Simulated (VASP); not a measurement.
# VN2 (I4/mcm) in VASP: a series of runs

Runs on VN2. Level: PBE. Tasks: relaxation of shape and atoms at fixed volume.

All numbers are computed with VASP 6.6.1; they aren't measurements. Logs are shortened: lines on timing, memory, paths and dates and some standing lists are left out, and cuts for length are marked.

## Step 1: The cell of the first run

The structure is tetragonal, space group I4/mcm (No. 140). Conventional cell: a = 4.349 Å, b = 4.349 Å, c = 5.018 Å, α = 90.00°, β = 90.00°, γ = 90.00°. V (site symmetry 422) has 16 N at 2.15 to 2.99 Å and 6 V at 2.51 to 3.08 Å within 3.1 Å. Within 1.9 Å of N (site symmetry m2m) lie 1 N at 1.40 Å.

## Step 2: Relaxation of shape and atoms at fixed volume, PBE (7.91 Å³/atom)

Contents of INCAR:

```
PREC = Accurate ; ENCUT = 600
EDIFF = 1E-6 ; ISMEAR = 0
SIGMA = 0.1 ; LREAL = F
LASPH = T ; NELM = 80
ALGO = Fast ; ISIF = 4
LWAVE = F ; LCHARG = F
GGA = PE ; IBRION = 2
NSW = 50 ; EDIFFG = -0.01
```

Contents of KPOINTS:

```
Automatic mesh
0
Gamma
  12 12 12
```

Contents of POSCAR:

```
VN2
1.0
   -2.1746706634      2.1746706634      2.5088391203
    2.1746706634     -2.1746706634      2.5088391203
    2.1746706634      2.1746706634     -2.5088391203
V N
2 4
Direct
    0.2500000000      0.2500000000      0.0000000000
    0.7500000000      0.7500000000      0.0000000000
    0.1135731475      0.6135731475      0.7271462950
    0.6135731475      0.8864268525      0.5000000000
    0.8864268525      0.3864268525      0.2728537050
    0.3864268525      0.1135731475      0.5000000000
```

Potentials or basis: VASP PAW PBE potentials, release 64 (V_sv, N).

Started as:

```sh
$ cat potpaw_PBE.64/V_sv/POTCAR potpaw_PBE.64/N/POTCAR > POTCAR
$ mpirun -np 1 vasp_std > vasp.out
```

OUTCAR:

```text
PREC = Accurate
   ENCUT = 600
   EDIFF = 1E-6
   ISMEAR = 0
   LREAL = F
   LASPH = T
   NELM = 80
   ISIF = 4
   GGA = PE
   IBRION = 2
   NSW = 50
   EDIFFG = -0.01

 ion  position               nearest neighbor table
   1  0.250  0.250  0.000-   5 2.15   4 2.15   3 2.15   5 2.15   6 2.15   6 2.15   3 2.15   4 2.15
                             2 2.51   2 2.51
   2  0.750  0.750  0.000-   6 2.15   5 2.15   3 2.15   4 2.15   5 2.15   4 2.15   6 2.15   3 2.15
                             1 2.51   1 2.51
   3  0.114  0.614  0.727-   5 1.40   1 2.15   1 2.15   2 2.15   2 2.15
   4  0.614  0.886  0.500-   6 1.40   2 2.15   1 2.15   2 2.15   1 2.15
   5  0.886  0.386  0.273-   3 1.40   2 2.15   1 2.15   2 2.15   1 2.15
   6  0.386  0.114  0.500-   4 1.40   1 2.15   2 2.15   1 2.15   2 2.15

  LATTYP: Found a body centered tetragonal cell.
 ALAT       =     4.3493413268
 C/A-ratio  =     1.1536639375

  Lattice vectors:

 A1 = (  -2.1746706634,   2.1746706634,   2.5088391203)
 A2 = (   2.1746706634,  -2.1746706634,   2.5088391203)
 A3 = (   2.1746706634,   2.1746706634,  -2.5088391203)

Analysis of symmetry for initial positions (statically):
=====================================================================
 Subroutine PRICEL returns:
 Original cell was already a primitive cell.

 Routine SETGRP: Setting up the symmetry group for a
 body centered tetragonal supercell.

 Subroutine GETGRP returns: Found 16 space group operations
 (whereof  8 operations were pure point group operations)
 out of a pool of 16 trial point group operations.

The static configuration has the point symmetry C_4h.
 The point group associated with its full space group is D_4h.

Analysis of symmetry for dynamics (positions and initial velocities):
=====================================================================
 Subroutine PRICEL returns:
 Original cell was already a primitive cell.

 Routine SETGRP: Setting up the symmetry group for a
 body centered tetragonal supercell.

 Subroutine GETGRP returns: Found 16 space group operations
 (whereof  8 operations were pure point group operations)
 out of a pool of 16 trial point group operations.

The dynamic configuration has the point symmetry C_4h.
 The point group associated with its full space group is D_4h.

 Subroutine INISYM returns: Found 16 space group operations
 (whereof  8 operations are pure point group operations),
 and found     1 'primitive' translations

----------------------------------------------------------------------------------------

                                     Primitive cell

  volume of cell :      47.4591

  direct lattice vectors                    reciprocal lattice vectors
    -2.174670663  2.174670663  2.508839120     0.000000000  0.229919872  0.199295362
     2.174670663 -2.174670663  2.508839120     0.229919872  0.000000000  0.199295362
     2.174670663  2.174670663 -2.508839120     0.229919872  0.229919872  0.000000000

  length of vectors
     3.968961920  3.968961920  3.968961920     0.304272556  0.304272556  0.325155801

  position of ions in fractional coordinates (direct lattice)
     0.250000000  0.250000000  0.000000000
     0.750000000  0.750000000  0.000000000
     0.113573147  0.613573147  0.727146295
     0.613573147  0.886426853  0.500000000
     0.886426853  0.386426853  0.272853705
     0.386426853  0.113573147  0.500000000

  ion indices of the primitive-cell ions
   primitive index   ion index
                 1           1
                 2           2
                 3           3
                 4           4
                 5           5
                 6           6

----------------------------------------------------------------------------------------

 KPOINTS: Automatic mesh

Automatic generation of k-mesh.
 Grid dimensions read from file:
 generate k-points for:   12   12   12

 Generating k-lattice:

  Cartesian coordinates                     Fractional coordinates (reciprocal lattice)
     0.000000000  0.019159989  0.016607947     0.083333333  0.000000000  0.000000000
     0.019159989  0.000000000  0.016607947     0.000000000  0.083333333  0.000000000
     0.019159989  0.019159989  0.000000000     0.000000000  0.000000000  0.083333333

  Length of vectors
     0.025356046  0.025356046  0.027096317

  Shift w.r.t. Gamma in fractional coordinates (k-lattice)
     0.000000000  0.000000000  0.000000000

 Subroutine IBZKPT returns following result:
 ===========================================

 Found    163 irreducible k-points:

 Following reciprocal coordinates:
            Coordinates               Weight
  0.000000  0.000000  0.000000      1.000000
  0.083333  0.000000  0.000000      8.000000
  0.166667 -0.000000  0.000000      8.000000
  0.250000 -0.000000  0.000000      8.000000
  0.333333 -0.000000  0.000000      8.000000
  0.416667  0.000000  0.000000      8.000000
[... 16 lines left out ...]
  0.500000  0.166667  0.000000     16.000000
 -0.416667  0.166667  0.000000     16.000000
 [... further k-points ...]
   k-points           NKPTS =    163   k-points in BZ     NKDIM =    163   number of bands    NBANDS=     27
   number of dos      NEDOS =    301   number of ions     NIONS =      6
   total plane-waves  NPLWV =  32768
   dimension x,y,z NGX =    32 NGY =   32 NGZ =   32
   dimension x,y,z NGXF=    64 NGYF=   64 NGZF=   64
   ions per type =               2   4
   NGX,Y,Z   is equivalent  to a cutoff of  13.40, 13.40, 13.40 a.u.
   NGXF,Y,Z  is equivalent  to a cutoff of  26.81, 26.81, 26.81 a.u.
 SYSTEM =  unknown system
   PREC   = accura    normal or accurate (medium, high low for compatibility)
   ISTART =      0    job   : 0-new  1-cont  2-samecut
   ICHARG =      2    charge: 1-file 2-atom 10-const
   ISPIN  =      1    spin polarized calculation?
   LNONCOLLINEAR =      F non collinear calculations
   LSORBIT =      F    spin-orbit coupling
   LASPH  =      T    aspherical Exc in radial PAW
   ENCUT  =  600.0 eV  44.10 Ry    6.64 a.u.   7.93  7.93  7.93*2*pi/ulx,y,z
   NELM   =     80;   NELMIN=  2; NELMDL= -5     # of ELM steps
   EDIFF  = 0.1E-05   stopping-criterion for ELM
   LREAL  =      F    real-space projection
   EDIFFG = -.1E-01   stopping-criterion for IOM
   NSW    =     50    number of steps for IOM
   IBRION =      2    ionic relax: 0-MD 1-quasi-New 2-CG
   NFREE  =      1    steps in history (QN), initial steepest desc. (CG)
   ISIF   =      4    stress and relaxation
   ISYM   =      2    0-nonsym 1-usesym 2-fastsym
   POTIM  = 0.5000    time-step for ionic-motion
   TEBEG  =    0.0;   TEEND  =   0.0 temperature during run
   PSTRESS=    0.0 pullay stress
   NELECT =      46.0000    total number of electrons
   NUPDOWN=      -1.0000    fix difference up-down
   EMIN   =  10.00;   EMAX   =-10.00  energy-range for DOS
   EFERMI =   0.00;   METHOD = LEGACY
   ISMEAR =     0;   SIGMA  =   0.10  broadening in eV -4-tet -1-fermi 0-gaus
   EFERMI_NEDOS =   21; number of points for ismear=-14 and -15
   IALGO  =     68    algorithm
   IMIX   =      4    mixing-type and parameters
     AMIX     =   0.40;   BMIX     =  1.00
     AMIX_MAG =   1.60;   BMIX_MAG =  1.00
  volume/ion in A,a.u.               =       7.91        53.38
  Fermi-wavevector in a.u.,A,eV,Ry     =   1.620146  3.061632 35.713570  2.624873
  Thomas-Fermi vector in A             =   2.714132
   LORBIT       =      0    0 simple, 1 ext, 2 COOP (PROOUT), +10 PAW based schemes
   GGA     = PE    functional components
   LHFCALC =     F    Hartree Fock is set to
   AEXX    =    0.0000 exact exchange contribution
   IVDW    =     0    specifies the selected vdW correction
   LEPSILON=     F    determine dielectric tensor
   LRPA    =     F    only Hartree local field effects (RPA)
 conjugate gradient relaxation of ions
 non-spin polarized calculation
 RMM-DIIS sequential band-by-band and
 Gauss-broadening in eV      SIGMA  =   0.10
  energy-cutoff  :      600.00
  volume of cell :       47.46
 maximum number of plane-waves:      1626
   NGX = 15   NGY = 15   NGZ = 15

--------------------------------------- Ionic step        1  -------------------------------------------

 number of electron      46.0000004 magnetization

 Free energy of the ion-electron system (eV)
  ---------------------------------------------------
  ext. energy  EPLUGINS =         0.00000000
  ---------------------------------------------------
  free energy    TOTEN  =       -53.32955072 eV

  energy without entropy =      -53.31620063  energy(sigma->0) =      -53.32287568

------------------------ aborting loop because EDIFF is reached ----------------------------------------

  FORCE on cell =-STRESS in cart. coord.  units (eV):
  Direction    XX          YY          ZZ          XY          YZ          ZX
  --------------------------------------------------------------------------------------
  -------------------------------------------------------------------------------------
  Total       -2.7221739     -2.7221739     -2.3117937      0.0000000      0.0000000      0.0000000
  in kB      -91.8981255    -91.8981255    -78.0440624      0.0000000      0.0000000      0.0000000
  external PRESSURE =     -87.2801045 kB  Pullay stress =       0.0000000 kB

 VOLUME and BASIS-vectors are now :
 -----------------------------------------------------------------------------
  energy-cutoff  :      600.00
  volume of cell :       47.46
      direct lattice vectors                 reciprocal lattice vectors
    -2.174670663  2.174670663  2.508839120     0.000000000  0.229919872  0.199295362
     2.174670663 -2.174670663  2.508839120     0.229919872  0.000000000  0.199295362
     2.174670663  2.174670663 -2.508839120     0.229919872  0.229919872  0.000000000
[... 121 lines left out ...]
 POSITION                                       TOTAL-FORCE (eV/Angst)
 -----------------------------------------------------------------------------------
      2.17349      2.17349     -1.25578         0.000000     -0.000000      0.000000
      2.17349      2.17349      1.25578         0.000000     -0.000000      0.000000
      2.66426      0.49077      0.00000         0.007807      0.007807      0.000000
      1.68272      0.49077      2.51156        -0.007807      0.007807      0.000000
     -0.49077      1.68272      2.51156        -0.007807     -0.007807     -0.000000
      0.49077      1.68272      0.00000         0.007807     -0.007807      0.000000
 -----------------------------------------------------------------------------------
    total drift:                               -0.000000     -0.000000     -0.000000

  FREE ENERGIE OF THE ION-ELECTRON SYSTEM (eV)
  ---------------------------------------------------
  free  energy   TOTEN  =       -53.3312001966 eV

  energy  without entropy=      -53.3177403192  energy(sigma->0) =      -53.32447026

--------------------------------------- Ionic step        5  -------------------------------------------

 number of electron      46.0000003 magnetization

 Free energy of the ion-electron system (eV)
  ---------------------------------------------------
  ext. energy  EPLUGINS =         0.00000000
  ---------------------------------------------------
  free energy    TOTEN  =       -53.33124051 eV

  energy without entropy =      -53.31769793  energy(sigma->0) =      -53.32446922

 E-fermi :  10.9949     XC(G=0): -13.4895

 val. band max:       10.9909656554   @ k =   0.4167   0.0833   0.0833
 cond. band min:      10.9956244063   @ k =   0.5000   0.5000   0.0000
 fundamental gap:      0.0046587509
 Fermi energy:        10.9949269544

 k-point     1 :       0.0000    0.0000    0.0000
  band No.  band energies     occupation
      1     -54.6002      2.00000
      2     -54.4559      2.00000
      3     -28.6454      2.00000
      4     -28.4487      2.00000
      5     -28.4487      2.00000
      6     -28.4419      2.00000
[... 19 lines left out ...]
     26      11.9193      0.00000
     27      12.1799      0.00000
[... 667 lines left out ...]
      5     -28.4612      2.00000
      6     -28.4398      2.00000
[... 19 lines left out ...]
     26      11.9439      0.00000
     27      12.4203      0.00000

 [... further k-points ...]
[... 5 lines left out ...]
  --------------------------------------------------------------------------------------
  -------------------------------------------------------------------------------------
  Total       -2.4342278     -2.4342278     -2.4433312      0.0000000      0.0000000      0.0000000
  in kB      -82.1773254    -82.1773254    -82.4846487      0.0000000      0.0000000      0.0000000
  external PRESSURE =     -82.2797665 kB  Pullay stress =       0.0000000 kB

 VOLUME and BASIS-vectors are now :
 -----------------------------------------------------------------------------
  energy-cutoff  :      600.00
  volume of cell :       47.46
      direct lattice vectors                 reciprocal lattice vectors
    -2.172774434  2.172774434  2.513220073     0.000000000  0.230120528  0.198947957
     2.172774434 -2.172774434  2.513220073     0.230120528  0.000000000  0.198947957
     2.172774434  2.172774434 -2.513220073     0.230120528  0.230120528  0.000000000

 POSITION                                       TOTAL-FORCE (eV/Angst)
 -----------------------------------------------------------------------------------
      0.00000      0.00000      1.25661         0.000000     -0.000000      0.000000
      0.00000      0.00000      3.76983         0.000000     -0.000000      0.000000
      2.66356      0.49079      0.00000         0.001718      0.001718     -0.000000
      1.68199      0.49079      2.51322        -0.001718      0.001718     -0.000000
     -0.49079      1.68199      2.51322        -0.001718     -0.001718      0.000000
      0.49079      1.68199      0.00000         0.001718     -0.001718      0.000000
 -----------------------------------------------------------------------------------
    total drift:                               -0.000000      0.000000      0.000000

  FREE ENERGIE OF THE ION-ELECTRON SYSTEM (eV)
  ---------------------------------------------------
  free  energy   TOTEN  =       -53.3312405101 eV

  energy  without entropy=      -53.3176979261  energy(sigma->0) =      -53.32446922

 reached required accuracy - stopping structural energy minimisation
```

Run time: 16 min. Hardware: 1 thread of Oxide Virtual Turin-like, shared host; peak memory 0.31 GiB.

Results:

- Free energy: -53.3312 eV
- Energy gained by relaxing: 0.3 meV/atom
- Ionic steps: 5
- Pressure after relaxing: -8.2 GPa
- Band gap on the k mesh: zero (bands 23 and 24 overlap by 0.34 eV)

Forces in eV/Å, atoms in the order of the input:
```
V    0.000  0.000  0.000
V    0.000  0.000  0.000
N    0.002  0.002  0.000
N   -0.002  0.002  0.000
N   -0.002 -0.002  0.000
N    0.002 -0.002  0.000
```

Step by step:
| step | energy change (eV) | largest force (eV/Å) | pressure (GPa) | volume (Å³) |
| --- | --- | --- | --- | --- |
| 1 | 0.0000 | 0.1747 | -8.73 | 47.46 |
| 2 | 0.0003 | 0.2146 | -7.67 | 47.46 |
| 3 | -0.0016 | 0.0071 | -8.22 | 47.46 |
| 4 | -0.0016 | 0.0110 | -8.18 | 47.46 |
| 5 | -0.0017 | 0.0024 | -8.23 | 47.46 |

Final structure:
```yaml
crystal:
  lattice:
    - [-2.17277, 2.17277, 2.51322]
    - [2.17277, -2.17277, 2.51322]
    - [2.17277, 2.17277, -2.51322]
  atoms:
    - { symbol: V, position: [0.25000, 0.25000, 0.00000] }
    - { symbol: V, position: [0.75000, 0.75000, 0.00000] }
    - { symbol: N, position: [0.11294, 0.61294, 0.72588] }
    - { symbol: N, position: [0.61294, 0.88706, 0.50000] }
    - { symbol: N, position: [0.88706, 0.38706, 0.27412] }
    - { symbol: N, position: [0.38706, 0.11294, 0.50000] }
```

Caveat: the run has no spin polarisation.

## Step 3: Relaxation of shape and atoms at fixed volume, PBE (8.14 Å³/atom)

This run uses another cell than the first one, of 8.14 Å³/atom.

Contents of INCAR:

```
SYSTEM = VN2
PREC = Accurate
ENCUT = 600
EDIFF = 1E-6
ISMEAR = 0
SIGMA = 0.1
LREAL = .FALSE.
LASPH = .TRUE.
NELM = 100
ALGO = Fast
ISIF = 4
LWAVE = .FALSE.
LCHARG = .FALSE.
GGA = PE
IBRION = 2
NSW = 50
EDIFFG = -0.01
```

Contents of KPOINTS:

```
regular mesh
0
G
  12 12 12
  0 0 0
```

Contents of POSCAR:

```
VN2
1.0
   -2.1937174708      2.1937174708      2.5372721774
    2.1937174708     -2.1937174708      2.5372721774
    2.1937174708      2.1937174708     -2.5372721774
V N
2 4
Direct
    0.2500000000      0.2500000000      0.0000000000
    0.7500000000      0.7500000000      0.0000000000
    0.1127604206      0.6127604206      0.7255208413
    0.6127604206      0.8872395794      0.5000000000
    0.8872395794      0.3872395794      0.2744791587
    0.3872395794      0.1127604206      0.5000000000
```

Potentials or basis: VASP PAW PBE potentials, release 64 (V_sv, N).

Started as:

```sh
$ cat potpaw_PBE.64/V_sv/POTCAR potpaw_PBE.64/N/POTCAR > POTCAR
$ mpirun -np 1 vasp_std > vasp.out
```

Wall time 10 min (1 thread of Oxide Virtual Turin-like, shared host); peak memory 0.31 GiB.

The run converged. Its results:

```
Free energy               : -53.2324 eV
Energy gained by relaxing : 0.3 meV/atom
Ionic steps               : 5
Pressure after relaxing   : -15.4 GPa
Band gap on the k mesh    : zero (bands 23 and 24 overlap by 0.29 eV)
```

Forces on the atoms (eV/Å):
```
V    0.000  0.000  0.000
V    0.000  0.000  0.000
N    0.002  0.002  0.000
N   -0.002  0.002  0.000
N   -0.002 -0.002  0.000
N    0.002 -0.002  0.000
```

The path:
| step | energy change (eV) | largest force (eV/Å) | pressure (GPa) | volume (Å³) |
| --- | --- | --- | --- | --- |
| 1 | 0.0000 | 0.1787 | -15.98 | 48.84 |
| 2 | -0.0001 | 0.1991 | -14.86 | 48.84 |
| 3 | -0.0019 | 0.0080 | -15.42 | 48.84 |
| 4 | -0.0019 | 0.0121 | -15.37 | 48.84 |
| 5 | -0.0019 | 0.0027 | -15.42 | 48.84 |

Final structure:
```
CELL_PARAMETERS angstrom
-2.19158 2.19158 2.54222
2.19158 -2.19158 2.54222
2.19158 2.19158 -2.54222
ATOMIC_POSITIONS crystal
V 0.25000 0.25000 0.00000
V 0.75000 0.75000 0.00000
N 0.11208 0.61208 0.72416
N 0.61208 0.88792 0.50000
N 0.88792 0.38792 0.27584
N 0.38792 0.11208 0.50000
```

Levels at points of the mesh, in eV from the Fermi level:
```
           k point  band 21  band 22  band 23  band 24  band 25  band 26
(0.00, 0.00, 0.00)    -2.37    -2.30    -2.30     0.71     0.90     0.90
(0.50, 0.00, 0.00)    -2.81    -2.81     0.15     0.15     0.66     0.66
(0.50, 0.50, 0.00)    -2.49    -2.40    -1.13     0.00     0.77     1.03
(0.50, 0.50, 0.50)    -1.85    -0.24    -0.13    -0.11    -0.07     0.04
```

Caveat: the run has no spin polarisation.
